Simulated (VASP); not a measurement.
# Sn (P6_3/mmc) in VASP: single point with r2SCAN

Aim: the single point of Sn with r2SCAN.

Program: VASP 6.6.1. These are calculated values, not measurements. Logs are shortened: lines on timing, memory, paths and dates and some standing lists are left out, and cuts for length are marked.

## (1) The cell of the first run

Symmetry: P6_3/mmc, No. 194, hexagonal system. The conventional cell has a = 5.038 Å, b = 5.038 Å, c = 6.081 Å, α = 90.00°, β = 90.00°, γ = 120.00°. Within 3.8 Å of Sn (site symmetry -6m2) lie 5 Sn at 2.91 to 3.04 Å. Sn (site symmetry -6m2) has 3 Sn at 2.91 Å within 3.8 Å.

This isn't the form of Sn at room conditions, which is tetragonal (white tin).

## (2) Single point, r2SCAN

POSCAR

```
Sn
1.0
    5.0379524255      0.0000000000      0.0000000000
   -2.5189762127      4.3629947835      0.0000000000
    0.0000000000      0.0000000000      6.0813047853
Sn
4
Direct
    0.0000000000      0.0000000000      0.2500000000
    0.0000000000      0.0000000000      0.7500000000
    0.3333333333      0.6666666667      0.2500000000
    0.6666666667      0.3333333333      0.7500000000
```

INCAR.step1

```
SYSTEM = Sn
ALGO = Normal
EDIFF = 1E-4
ENCUT = 520
GGA = PE
ISMEAR = 0
LASPH = .TRUE.
LCHARG = .FALSE.
LREAL = .FALSE.
LWAVE = .TRUE.
NBANDS = 36
NELM = 100
PREC = Accurate
SIGMA = 0.1
```

INCAR.step2

```
SYSTEM = Sn
ALGO = Normal
EDIFF = 1E-6
ENCUT = 520
ISIF = 2
ISMEAR = 0
ISTART = 1
LASPH = .TRUE.
LCHARG = .FALSE.
LMIXTAU = .TRUE.
LREAL = .FALSE.
LWAVE = .FALSE.
METAGGA = R2SCAN
NBANDS = 36
NELM = 100
PREC = Accurate
SIGMA = 0.1
```

KPOINTS

```
k-points
0
G
  12 12 8
  0 0 0
```

Potentials or basis: VASP PAW PBE potentials, release 64 (Sn_d).

Command:

```console
cat potpaw_PBE.64/Sn_d/POTCAR > POTCAR
cp INCAR.step1 INCAR
mpirun -np 1 vasp_std > vasp.out
cp INCAR.step2 INCAR
mpirun -np 1 vasp_std > vasp.out
```

OUTCAR:

```text
SYSTEM = Sn
   EDIFF = 1E-6
   ENCUT = 520
   ISIF = 2
   ISMEAR = 0
   ISTART = 1
   LASPH = .TRUE.
   LREAL = .FALSE.
   METAGGA = R2SCAN
   NELM = 100
   PREC = Accurate

 ion  position               nearest neighbor table
   1  0.000  0.000  0.250-   3 2.91   3 2.91   3 2.91   2 3.04   2 3.04
   2  0.000  0.000  0.750-   4 2.91   4 2.91   4 2.91   1 3.04   1 3.04
   3  0.333  0.667  0.250-   1 2.91   1 2.91   1 2.91
   4  0.667  0.333  0.750-   2 2.91   2 2.91   2 2.91

  LATTYP: Found a hexagonal cell.
 ALAT       =     5.0379524255
 C/A-ratio  =     1.2070984939

  Lattice vectors:

 A1 = (   5.0379524255,   0.0000000000,   0.0000000000)
 A2 = (  -2.5189762127,   4.3629947835,   0.0000000000)
 A3 = (   0.0000000000,   0.0000000000,   6.0813047853)

Analysis of symmetry for initial positions (statically):
=====================================================================
 Subroutine PRICEL returns:
 Original cell was already a primitive cell.

 Routine SETGRP: Setting up the symmetry group for a
 hexagonal supercell.

 Subroutine GETGRP returns: Found 24 space group operations
 (whereof 12 operations were pure point group operations)
 out of a pool of 24 trial point group operations.

The static configuration has the point symmetry D_3d.
 The point group associated with its full space group is D_6h.

Analysis of symmetry for dynamics (positions and initial velocities):
=====================================================================
 Subroutine PRICEL returns:
 Original cell was already a primitive cell.

 Routine SETGRP: Setting up the symmetry group for a
 hexagonal supercell.

 Subroutine GETGRP returns: Found 24 space group operations
 (whereof 12 operations were pure point group operations)
 out of a pool of 24 trial point group operations.

The dynamic configuration has the point symmetry D_3d.
 The point group associated with its full space group is D_6h.

 Subroutine INISYM returns: Found 24 space group operations
 (whereof 12 operations are pure point group operations),
 and found     1 'primitive' translations

----------------------------------------------------------------------------------------

                                     Primitive cell

[... 90 lines left out ...]
   LSORBIT =      F    spin-orbit coupling
   LASPH  =      T    aspherical Exc in radial PAW
   ENCUT  =  520.0 eV  38.22 Ry    6.18 a.u.   9.37  9.37 11.31*2*pi/ulx,y,z
   NELM   =    100;   NELMIN=  2; NELMDL=  0     # of ELM steps
   EDIFF  = 0.1E-05   stopping-criterion for ELM
   LREAL  =      F    real-space projection
   EDIFFG = 0.1E-04   stopping-criterion for IOM
   NSW    =      0    number of steps for IOM
   IBRION =     -1    ionic relax: 0-MD 1-quasi-New 2-CG
   NFREE  =      0    steps in history (QN), initial steepest desc. (CG)
   ISIF   =      2    stress and relaxation
   ISYM   =      2    0-nonsym 1-usesym 2-fastsym
   POTIM  = 0.5000    time-step for ionic-motion
   TEBEG  =    0.0;   TEEND  =   0.0 temperature during run
   PSTRESS=    0.0 pullay stress
   NELECT =      56.0000    total number of electrons
   NUPDOWN=      -1.0000    fix difference up-down
   EMIN   =  10.00;   EMAX   =-10.00  energy-range for DOS
   EFERMI =   0.00;   METHOD = LEGACY
   ISMEAR =     0;   SIGMA  =   0.10  broadening in eV -4-tet -1-fermi 0-gaus
   EFERMI_NEDOS =   21; number of points for ismear=-14 and -15
   IALGO  =     38    algorithm
   IMIX   =      4    mixing-type and parameters
     AMIX     =   0.40;   BMIX     =  1.00
     AMIX_MAG =   1.60;   BMIX_MAG =  1.00
  volume/ion in A,a.u.               =      33.42       225.51
  Fermi-wavevector in a.u.,A,eV,Ry     =   1.224971  2.314859 20.416263  1.500553
  Thomas-Fermi vector in A             =   2.360026
   LORBIT       =      0    0 simple, 1 ext, 2 COOP (PROOUT), +10 PAW based schemes
   METAGGA = R2SCAN    functional components
   LHFCALC =     F    Hartree Fock is set to
   AEXX    =    0.0000 exact exchange contribution
   IVDW    =     0    specifies the selected vdW correction
   LEPSILON=     F    determine dielectric tensor
   LRPA    =     F    only Hartree local field effects (RPA)
 non-spin polarized calculation
 Gauss-broadening in eV      SIGMA  =   0.10
  energy-cutoff  :      520.00
  volume of cell :      133.67
 maximum number of plane-waves:      3635
 NGX is ok and might be reduce to    40
   NGX = 19   NGY = 19   NGZ = 23

 number of electron      56.0000015 magnetization

 Free energy of the ion-electron system (eV)
  ---------------------------------------------------
  ext. energy  EPLUGINS =         0.00000000
  ---------------------------------------------------
  free energy    TOTEN  =       -97.41599374 eV

  energy without entropy =      -97.40705100  energy(sigma->0) =      -97.41152237

 E-fermi :   5.7841     XC(G=0):  -9.8896

 val. band max:        5.7801241052   @ k =   0.2500   0.0833   0.3750
 cond. band min:       5.7860954850   @ k =   0.3333   0.3333   0.3750
 fundamental gap:      0.0059713799
 Fermi energy:         5.7841375833

 k-point     1 :       0.0000    0.0000    0.0000
  band No.  band energies     occupation
      1     -16.6677      2.00000
      2     -16.5811      2.00000
      3     -16.5339      2.00000
      4     -16.5339      2.00000
      5     -16.5167      2.00000
      6     -16.5167      2.00000
[... 925 lines left out ...]
     35      11.1502      0.00000
     36      11.8322      0.00000

 [... further k-points ...]

------------------------ aborting loop because EDIFF is reached ----------------------------------------

  FORCE on cell =-STRESS in cart. coord.  units (eV):
  Direction    XX          YY          ZZ          XY          YZ          ZX
  --------------------------------------------------------------------------------------
  -------------------------------------------------------------------------------------
  Total       -0.0754224     -0.0754224     -0.0791723     -0.0000000      0.0000000      0.0000000
  in kB       -0.9040142     -0.9040142     -0.9489613     -0.0000000      0.0000000      0.0000000
  external PRESSURE =      -0.9189966 kB  Pullay stress =       0.0000000 kB

 VOLUME and BASIS-vectors are now :
 -----------------------------------------------------------------------------
  energy-cutoff  :      520.00
  volume of cell :      133.67
      direct lattice vectors                 reciprocal lattice vectors
     5.037952426  0.000000000  0.000000000     0.198493339  0.114600183  0.000000000
    -2.518976213  4.362994783  0.000000000     0.000000000  0.229200366  0.000000000
     0.000000000  0.000000000  6.081304785     0.000000000  0.000000000  0.164438395

 POSITION                                       TOTAL-FORCE (eV/Angst)
 -----------------------------------------------------------------------------------
      0.00000      0.00000      1.52033         0.000000     -0.000000     -0.000000
      0.00000      0.00000      4.56098        -0.000000      0.000000     -0.000000
     -0.00000      2.90866      1.52033         0.000000      0.000000      0.000000
      2.51898      1.45433      4.56098         0.000000     -0.000000      0.000000
 -----------------------------------------------------------------------------------
    total drift:                               -0.000000      0.000000     -0.000000

  FREE ENERGIE OF THE ION-ELECTRON SYSTEM (eV)
  ---------------------------------------------------
  free  energy   TOTEN  =       -97.4159937439 eV

  energy  without entropy=      -97.4070509991  energy(sigma->0) =      -97.41152237
```

OSZICAR.step1:

```text
N       E                     dE             d eps       ncg     rms          rms(c)
DAV:   1     0.550513724674E+03    0.55051E+03   -0.28712E+04  6928   0.229E+03
DAV:   2     0.614839396761E+02   -0.48903E+03   -0.48164E+03  6840   0.571E+02
DAV:   3    -0.107508139890E+02   -0.72235E+02   -0.71245E+02  7788   0.194E+02
DAV:   4    -0.142070321609E+02   -0.34562E+01   -0.34382E+01  7696   0.468E+01
DAV:   5    -0.143099819577E+02   -0.10295E+00   -0.10293E+00  8984   0.817E+00    0.343E+00
DAV:   6    -0.142135391766E+02    0.96443E-01   -0.10454E-01  9780   0.793E+00    0.195E+00
DAV:   7    -0.141845630381E+02    0.28976E-01   -0.14162E-01  7668   0.443E+00    0.290E-01
DAV:   8    -0.141857000798E+02   -0.11370E-02   -0.40110E-02  7648   0.494E+00    0.172E-01
DAV:   9    -0.141860819887E+02   -0.38191E-03   -0.53905E-03 10236   0.137E+00    0.762E-02
DAV:  10    -0.141861725461E+02   -0.90557E-04   -0.10713E-03  8984   0.456E-01    0.237E-02
DAV:  11    -0.141862046230E+02   -0.32077E-04   -0.35096E-04  5676   0.356E-01
   1 F= -.14186205E+02 E0= -.14181436E+02  d E =-.953763E-02
```

Run time: 41 min. Hardware: 1 thread of Intel Xeon 8259CL, shared host; peak memory 0.51 GiB.

Results:

```yaml
Free_energy: -97.4160 eV
Pressure: -0.1 GPa
Band_gap_on_the_k_mesh: zero (bands 28 and 29 overlap by 2.41 eV)
```

Levels at points of the mesh, in eV from the Fermi level:
| k point | band 24 | band 25 | band 26 | band 27 | band 28 | band 29 | band 30 | band 31 | band 32 | band 33 |
| --- | --- | --- | --- | --- | --- | --- | --- | --- | --- | --- |
| (0.00, 0.00, 0.00) | -3.85 | -2.10 | -2.10 | -1.80 | -0.99 | -0.99 | 1.56 | 2.45 | 2.45 | 2.64 |
| (0.50, 0.00, 0.00) | -5.82 | -3.42 | -3.17 | -1.10 | -0.89 | -0.42 | 0.99 | 1.32 | 4.86 | 5.54 |
| (0.00, 0.00, 0.50) | -3.34 | -1.45 | -1.45 | -1.45 | -1.45 | -0.36 | -0.36 | 2.17 | 2.17 | 2.17 |
| (0.50, 0.00, 0.50) | -7.14 | -2.50 | -2.50 | -1.23 | -1.23 | 1.11 | 1.11 | 3.07 | 3.07 | 5.95 |

Caveat: the PAW data sets were made with another functional, which shifts forces and pressure a little; spin-orbit coupling is left out, which moves the levels of the heavy elements.
